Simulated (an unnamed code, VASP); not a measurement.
**Ag in VASP and in the unnamed code**

```
Ag
1.0
     0.00000    2.04500    2.04500
     2.04500    0.00000    2.04500
     2.04500    2.04500    0.00000
Ag
1
Direct
  0.00000 0.00000 0.00000
```

Alike in both runs: task relaxation of cell and atoms; functional PBE; k mesh 23 × 23 × 23; no spin polarisation.

```csv
,VASP,unnamed code
version,VASP 6.6.1,unnamed code
potentials or method,"VASP PAW PBE potentials, release 64 (Ag)","plane-wave PAW, scalar-relativistic"
plane-wave cutoff (eV),500,420
occupations,"methfessel-paxton of order 1, width 0.1 eV","cold, width 0.1 eV"
valence electrons in the cell,11,19
```

The unnamed code gave:

* relaxed volume (Å³/atom): 17.85
* relaxed length of the cell vector where the two differ most in proportion (Å): 2.934

**Question.** What did VASP give for the same quantities?

**Answer.** Relaxed volume (Å³/atom): 17.84; relaxed length of the cell vector where the two differ most in proportion (Å): 2.933.

VASP's potentials hold 11 valence electrons a cell and the unnamed code's 19, so a difference there can come from the potentials and not from the codes.

Time and hardware:

- unnamed code: 20 s of wall time on 2 threads of an Intel Xeon at 2.3 GHz, started by `dft run input.yaml --threads 2 --pin off --max-ram 4096MiB --backend cpu --events-out ev --progress --plain --runs-dir out`.

Each run was timed once on a host shared with other jobs, which can slow it. The unnamed code's time covers its whole relaxation, of 5 steps. The unnamed code was a development build.
